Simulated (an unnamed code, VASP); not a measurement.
**P: VASP beside the unnamed code**

```
P
1.0
     1.68200   -5.68898    0.00000
     1.68200    5.68898    0.00000
     0.00000    0.00000    4.60399
P
4
Direct
  0.09447 0.90553 0.91416
  0.59447 0.40553 0.58584
  0.90553 0.09447 0.08584
  0.40553 0.59447 0.41416
```

Alike in both runs: task single point; functional PBE; k mesh 9 × 9 × 7; occupations fermi-dirac, width 0.05 eV; no spin polarisation.

```csv
,VASP,unnamed code
version,VASP 6.6.1,unnamed code
potentials or method,"VASP PAW PBE potentials, release 64 (P)","plane waves (420 eV) with PAW, scalar-relativistic"
plane-wave cutoff (eV),520,420
valence electrons in the cell,20,20
```

The unnamed code gave:

| Item | Value |
| --- | --- |
| pressure (GPa) | -2.5 |
| traceless stress, the component that is largest in VASP (GPa) | -0.89 |

Task: What did VASP give for the same quantities?

Result: Pressure (GPa): -2.8; traceless stress, the component that is largest in VASP (GPa): -0.88.
